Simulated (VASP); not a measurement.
# Ta2F (P6/mmm) in VASP: single point with PBE

Aim: the single point of Ta2F with PBE.

All numbers are computed with VASP 6.6.1; they aren't measurements. Logs are shortened: lines on timing, memory, paths and dates and some standing lists are left out, and cuts for length are marked.

## (1) The cell of the first run

It takes space group P6/mmm (No. 191, hexagonal). Conventional cell: a = 4.707 Å, b = 4.707 Å, c = 2.752 Å, α = 90.00°, β = 90.00°, γ = 120.00°. Within 3.6 Å of Ta (site symmetry -6m2) lie 5 Ta at 2.72 to 2.75 Å and 6 F at 3.05 Å. F (site symmetry 6/mmm) has 2 F at 2.75 Å and 12 Ta at 3.05 Å within 3.6 Å.

The cell was generated, and may not be a known phase.

## (2) Single point, PBE

The input, INCAR:

```
PREC = Accurate
ENCUT = 600
EDIFF = 1E-6
ISMEAR = 0
SIGMA = 0.2
LREAL = False
LASPH = True
NELM = 120
ALGO = Normal
ISIF = 2
LWAVE = False
LCHARG = False
GGA = PE
NBANDS = 22
GGA_COMPAT = False
```

The input, KPOINTS:

```
Automatic mesh
0
Gamma
  7 7 5
```

The input, POSCAR:

```
Ta2F
1.0
    4.7072935621      0.0000000040      0.0000000000
   -2.3536467845      4.0766358058      0.0000000000
    0.0000000000      0.0000000000      2.7524100951
Ta F
2 1
Direct
    0.3333333333      0.6666666667      0.5000000000
    0.6666666667      0.3333333333      0.5000000000
    0.0000000000      0.0000000000      0.0000000000
```

Potentials or basis: VASP PAW PBE potentials, release 64 (Ta_pv, F).

Run with:

```bash
$ cat potpaw_PBE.64/Ta_pv/POTCAR potpaw_PBE.64/F/POTCAR > POTCAR
$ mpirun -np 1 vasp_std > vasp.out
```

OUTCAR:

```text
PREC = Accurate
   ENCUT = 600
   EDIFF = 1E-6
   ISMEAR = 0
   LREAL = False
   LASPH = True
   NELM = 120
   ISIF = 2
   GGA = PE

 ion  position               nearest neighbor table
   1  0.333  0.667  0.500-   2 2.72   2 2.72   2 2.72
   2  0.667  0.333  0.500-   1 2.72   1 2.72   1 2.72
   3  0.000  0.000  0.000-

  LATTYP: Found a hexagonal cell.
 ALAT       =     4.7072935621
 C/A-ratio  =     0.5847118007

  Lattice vectors:

 A1 = (   4.7072935621,   0.0000000040,   0.0000000000)
 A2 = (  -2.3536467845,   4.0766358058,   0.0000000000)
 A3 = (   0.0000000000,   0.0000000000,   2.7524100951)

Analysis of symmetry for initial positions (statically):
=====================================================================
 Subroutine PRICEL returns:
 Original cell was already a primitive cell.

 Routine SETGRP: Setting up the symmetry group for a
 hexagonal supercell.

 Subroutine GETGRP returns: Found 24 space group operations
 (whereof 24 operations were pure point group operations)
 out of a pool of 24 trial point group operations.

The static configuration has the point symmetry D_6h.

Analysis of symmetry for dynamics (positions and initial velocities):
=====================================================================
 Subroutine PRICEL returns:
 Original cell was already a primitive cell.

 Routine SETGRP: Setting up the symmetry group for a
 hexagonal supercell.

 Subroutine GETGRP returns: Found 24 space group operations
 (whereof 24 operations were pure point group operations)
 out of a pool of 24 trial point group operations.

The dynamic configuration has the point symmetry D_6h.

 Subroutine INISYM returns: Found 24 space group operations
 (whereof 24 operations are pure point group operations),
 and found     1 'primitive' translations

----------------------------------------------------------------------------------------

                                     Primitive cell

  volume of cell :      52.8185

  direct lattice vectors                    reciprocal lattice vectors
     4.707293562  0.000000004  0.000000000     0.212436294  0.122650152  0.000000000
    -2.353646784  4.076635806  0.000000000    -0.000000000  0.245300303  0.000000000
     0.000000000  0.000000000  2.752410095     0.000000000  0.000000000  0.363317952

  length of vectors
     4.707293562  4.707293562  2.752410095     0.245300303  0.245300303  0.363317952

  position of ions in fractional coordinates (direct lattice)
     0.333333333  0.666666667  0.500000000
     0.666666667  0.333333333  0.500000000
     0.000000000  0.000000000  0.000000000

  ion indices of the primitive-cell ions
   primitive index   ion index
                 1           1
                 2           2
                 3           3

----------------------------------------------------------------------------------------

 KPOINTS: Automatic mesh

Automatic generation of k-mesh.
 Grid dimensions read from file:
 generate k-points for:    7    7    5

 Generating k-lattice:

  Cartesian coordinates                     Fractional coordinates (reciprocal lattice)
     0.030348042  0.017521450  0.000000000     0.142857143  0.000000000  0.000000000
    -0.000000000  0.035042900  0.000000000     0.000000000  0.142857143  0.000000000
     0.000000000  0.000000000  0.072663590     0.000000000  0.000000000  0.200000000

  Length of vectors
     0.035042900  0.035042900  0.072663590

  Shift w.r.t. Gamma in fractional coordinates (k-lattice)
     0.000000000  0.000000000  0.000000000

 Subroutine IBZKPT returns following result:
 ===========================================

 Found     24 irreducible k-points:

 Following reciprocal coordinates:
            Coordinates               Weight
  0.000000  0.000000  0.000000      1.000000
  0.142857 -0.000000  0.000000      6.000000
  0.285714 -0.000000  0.000000      6.000000
  0.428571 -0.000000  0.000000      6.000000
  0.142857  0.142857  0.000000      6.000000
  0.285714  0.142857  0.000000     12.000000
[... 16 lines left out ...]
  0.428571  0.142857  0.400000     12.000000
  0.285714  0.285714  0.400000     12.000000
   k-points           NKPTS =     24   k-points in BZ     NKDIM =     24   number of bands    NBANDS=     22
   number of dos      NEDOS =    301   number of ions     NIONS =      3
   total plane-waves  NPLWV =  38400
   dimension x,y,z NGX =    40 NGY =   40 NGZ =   24
   dimension x,y,z NGXF=    80 NGYF=   80 NGZF=   48
   ions per type =               2   1
   NGX,Y,Z   is equivalent  to a cutoff of  14.13, 14.13, 14.50 a.u.
   NGXF,Y,Z  is equivalent  to a cutoff of  28.25, 28.25, 28.99 a.u.
 SYSTEM =  unknown system
   PREC   = accura    normal or accurate (medium, high low for compatibility)
   ISTART =      0    job   : 0-new  1-cont  2-samecut
   ICHARG =      2    charge: 1-file 2-atom 10-const
   ISPIN  =      1    spin polarized calculation?
   LNONCOLLINEAR =      F non collinear calculations
   LSORBIT =      F    spin-orbit coupling
   LASPH  =      T    aspherical Exc in radial PAW
   ENCUT  =  600.0 eV  44.10 Ry    6.64 a.u.   9.40  9.40  5.50*2*pi/ulx,y,z
   NELM   =    120;   NELMIN=  2; NELMDL= -5     # of ELM steps
   EDIFF  = 0.1E-05   stopping-criterion for ELM
   LREAL  =      F    real-space projection
   EDIFFG = 0.1E-04   stopping-criterion for IOM
   NSW    =      0    number of steps for IOM
   IBRION =     -1    ionic relax: 0-MD 1-quasi-New 2-CG
   NFREE  =      0    steps in history (QN), initial steepest desc. (CG)
   ISIF   =      2    stress and relaxation
   ISYM   =      2    0-nonsym 1-usesym 2-fastsym
   POTIM  = 0.5000    time-step for ionic-motion
   TEBEG  =    0.0;   TEEND  =   0.0 temperature during run
   PSTRESS=    0.0 pullay stress
   NELECT =      29.0000    total number of electrons
   NUPDOWN=      -1.0000    fix difference up-down
   EMIN   =  10.00;   EMAX   =-10.00  energy-range for DOS
   EFERMI =   0.00;   METHOD = LEGACY
   ISMEAR =     0;   SIGMA  =   0.20  broadening in eV -4-tet -1-fermi 0-gaus
   EFERMI_NEDOS =   21; number of points for ismear=-14 and -15
   IALGO  =     38    algorithm
   IMIX   =      4    mixing-type and parameters
     AMIX     =   0.40;   BMIX     =  1.00
     AMIX_MAG =   1.60;   BMIX_MAG =  1.00
  volume/ion in A,a.u.               =      17.61       118.81
  Fermi-wavevector in a.u.,A,eV,Ry     =   1.340537  2.533247 24.450196  1.797039
  Thomas-Fermi vector in A             =   2.468842
   LORBIT       =      0    0 simple, 1 ext, 2 COOP (PROOUT), +10 PAW based schemes
   GGA     = PE    functional components
   LHFCALC =     F    Hartree Fock is set to
   AEXX    =    0.0000 exact exchange contribution
   IVDW    =     0    specifies the selected vdW correction
   LEPSILON=     F    determine dielectric tensor
   LRPA    =     F    only Hartree local field effects (RPA)
 non-spin polarized calculation
 Gauss-broadening in eV      SIGMA  =   0.20
  energy-cutoff  :      600.00
  volume of cell :       52.82
 maximum number of plane-waves:      1787
 NGX is ok and might be reduce to    40
   NGX = 19   NGY = 19   NGZ = 11

 number of electron      29.0000000 magnetization

 Free energy of the ion-electron system (eV)
  ---------------------------------------------------
  ext. energy  EPLUGINS =         0.00000000
  ---------------------------------------------------
  free energy    TOTEN  =       -23.77339042 eV

  energy without entropy =      -23.71359229  energy(sigma->0) =      -23.74349135

 E-fermi :   3.5358     XC(G=0): -11.2891

 val. band max:        3.5270977637   @ k =   0.2857   0.2857   0.4000
 cond. band min:       3.5580367437   @ k =   0.4286  -0.0000   0.4000
 fundamental gap:      0.0309389800
 Fermi energy:         3.5358188798

 k-point     1 :       0.0000    0.0000    0.0000
  band No.  band energies     occupation
      1     -30.9672      2.00000
      2     -30.9672      2.00000
      3     -30.1449      2.00000
      4     -30.1449      2.00000
      5     -30.0302      2.00000
      6     -29.8591      2.00000
[... 14 lines left out ...]
     21       8.9848      0.00000
     22      10.2167      0.00000

 k-point     2 :       0.1429   -0.0000    0.0000
  band No.  band energies     occupation
      1     -30.9806      2.00000
      2     -30.9385      2.00000
      3     -30.1765      2.00000
      4     -30.1299      2.00000
      5     -30.0228      2.00000
      6     -29.8666      2.00000
[... 14 lines left out ...]
     21       9.0658      0.00000
     22       9.8842      0.00000

 k-point     3 :       0.2857   -0.0000    0.0000
  band No.  band energies     occupation
      1     -31.0091      2.00000
      2     -30.8638      2.00000
      3     -30.2576      2.00000
      4     -30.0978      2.00000
      5     -30.0027      2.00000
      6     -29.8871      2.00000
[... 14 lines left out ...]
     21       9.1299      0.00000
     22       9.2367      0.00000

 k-point     4 :       0.4286   -0.0000    0.0000
  band No.  band energies     occupation
      1     -31.0305      2.00000
      2     -30.7858      2.00000
      3     -30.3407      2.00000
      4     -30.0734      2.00000
      5     -29.9787      2.00000
      6     -29.9113      2.00000
[... 14 lines left out ...]
     21       8.4267      0.00000
     22       9.3233      0.00000

 k-point     5 :       0.1429    0.1429    0.0000
  band No.  band energies     occupation
      1     -31.0054      2.00000
      2     -30.8807      2.00000
      3     -30.2388      2.00000
      4     -30.1025      2.00000
      5     -30.0089      2.00000
      6     -29.8808      2.00000
[... 14 lines left out ...]
     21       9.2103      0.00000
     22       9.2876      0.00000

 k-point     6 :       0.2857    0.1429    0.0000
  band No.  band energies     occupation
      1     -31.0365      2.00000
      2     -30.7838      2.00000
      3     -30.3412      2.00000
      4     -30.0684      2.00000
      5     -29.9853      2.00000
      6     -29.9047      2.00000
[... 14 lines left out ...]
     21       8.4076      0.00000
     22       9.4355      0.00000

 k-point     7 :       0.4286    0.1429    0.0000
  band No.  band energies     occupation
      1     -31.0498      2.00000
      2     -30.7217      2.00000
      3     -30.4056      2.00000
      4     -30.0538      2.00000
      5     -29.9680      2.00000
      6     -29.9222      2.00000
[... 324 lines left out ...]
      6     -29.9796      2.00000
[... 14 lines left out ...]
     21       8.9566      0.00000
     22       9.8934      0.00000

 k-point    21 :       0.1429    0.1429    0.4000
  band No.  band energies     occupation
      1     -31.0265      2.00000
      2     -30.8770      2.00000
      3     -30.8446      2.00000
      4     -30.7564      2.00000
      5     -30.1367      2.00000
      6     -30.0069      2.00000
[... 14 lines left out ...]
     21       9.3327      0.00000
     22      11.6115      0.00000

 k-point    22 :       0.2857    0.1429    0.4000
  band No.  band energies     occupation
      1     -30.9928      2.00000
      2     -30.9059      2.00000
      3     -30.8785      2.00000
      4     -30.6619      2.00000
      5     -30.2358      2.00000
      6     -29.9748      2.00000
[... 14 lines left out ...]
     21       9.0720      0.00000
     22      10.3373      0.00000

 k-point    23 :       0.4286    0.1429    0.4000
  band No.  band energies     occupation
      1     -30.9681      2.00000
      2     -30.9182      2.00000
      3     -30.9033      2.00000
      4     -30.6008      2.00000
      5     -30.2988      2.00000
      6     -29.9611      2.00000
[... 14 lines left out ...]
     21       8.8061      0.00000
     22       9.8535      0.00000

 k-point    24 :       0.2857    0.2857    0.4000
  band No.  band energies     occupation
      1     -30.9581      2.00000
      2     -30.9311      2.00000
      3     -30.9133      2.00000
      4     -30.5368      2.00000
      5     -30.3637      2.00000
      6     -29.9474      2.00000
[... 14 lines left out ...]
     21       8.7445      0.00000
     22      10.0254      0.00000

------------------------ aborting loop because EDIFF is reached ----------------------------------------

  FORCE on cell =-STRESS in cart. coord.  units (eV):
  Direction    XX          YY          ZZ          XY          YZ          ZX
  --------------------------------------------------------------------------------------
  -------------------------------------------------------------------------------------
  Total        0.0453125      0.0453125      0.0610557      0.0000000      0.0000000      0.0000000
  in kB        1.3744909      1.3744909      1.8520416      0.0000000      0.0000000      0.0000000
  external PRESSURE =       1.5336745 kB  Pullay stress =       0.0000000 kB

 VOLUME and BASIS-vectors are now :
 -----------------------------------------------------------------------------
  energy-cutoff  :      600.00
  volume of cell :       52.82
      direct lattice vectors                 reciprocal lattice vectors
     4.707293562  0.000000004  0.000000000     0.212436294  0.122650152  0.000000000
    -2.353646784  4.076635806  0.000000000    -0.000000000  0.245300303  0.000000000
     0.000000000  0.000000000  2.752410095     0.000000000  0.000000000  0.363317952

 POSITION                                       TOTAL-FORCE (eV/Angst)
 -----------------------------------------------------------------------------------
     -0.00000      2.71776      1.37621         0.000000     -0.000000     -0.000000
      2.35365      1.35888      1.37621        -0.000000      0.000000      0.000000
      0.00000      0.00000      0.00000        -0.000000      0.000000     -0.000000
 -----------------------------------------------------------------------------------
    total drift:                                0.000000     -0.000000      0.000000

  FREE ENERGIE OF THE ION-ELECTRON SYSTEM (eV)
  ---------------------------------------------------
  free  energy   TOTEN  =       -23.7733904169 eV

  energy  without entropy=      -23.7135922875  energy(sigma->0) =      -23.74349135
```

It took 22 s on 1 thread of Intel Xeon 8481C, shared host; peak memory 0.2 GiB.

Results:

```yaml
Free_energy: -23.7734 eV
Pressure: 0.2 GPa
Band_gap_on_the_k_mesh: zero (an odd number of electrons rules out a gap without spin polarisation)
```

Caveat: the k points lie up to 0.46 Å⁻¹ apart, too coarse for converged energies and pressures of a metal; spin-orbit coupling is left out, which moves the levels of the heavy elements.

The gap in the log of VASP goes by the Fermi energy; the results here count the filled bands.